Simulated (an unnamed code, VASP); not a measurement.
**One calculation of PtS2, two programs**

```
CELL_PARAMETERS angstrom
3.57230 0.00000 0.00000
-1.78615 3.09370 0.00000
0.00000 0.00000 4.75441
ATOMIC_POSITIONS crystal
Pt 0.00000 0.00000 0.00000
S 0.33333 0.66667 0.25164
S 0.66667 0.33333 0.74836
```

Alike in both runs: functional PBEsol; k mesh 10 × 10 × 6; occupations fermi-dirac, width 0.05 eV; no spin polarisation.

The unnamed code relaxed the structure, and its values are those at the end. VASP's run is a single point on that final structure, the one shown.

|  | VASP | unnamed code |
| --- | --- | --- |
| version | VASP 6.6.1 | unnamed code |
| potentials or method | VASP PAW PBE potentials, release 64 (Pt, S) | PAW with the unnamed code's default frozen-core files, scalar-relativistic |
| plane-wave cutoff (eV) | 500 | 420 |
| valence electrons in the cell | 22 | 30 |

The unnamed code gave:

- pressure (GPa): 0.0
- rms of the force components (eV/Å): 0.000

Problem. Which values does VASP return?

Solution. Pressure (GPa): -0.2; rms of the force components (eV/Å): 0.012.

VASP's potentials were made for PBE, not for PBEsol. VASP's potentials hold 22 valence electrons a cell and the unnamed code's 30, so a difference there can come from the potentials and not from the codes.

Spin-orbit coupling is off throughout.

Cost of the runs:

- unnamed code: 11 s of wall time on 1 thread of an Intel Xeon 6975P-C (Granite Rapids), started by `dft run input.yaml --threads 1 --pin off --max-ram 3072MiB --backend cpu --events-out ev --progress --plain --runs-dir out`.

Each run was timed once on a shared host, so it is rough. The unnamed code's time covers its whole relaxation, of 7 steps. The unnamed code was a development build. These times show the scale of the cost.
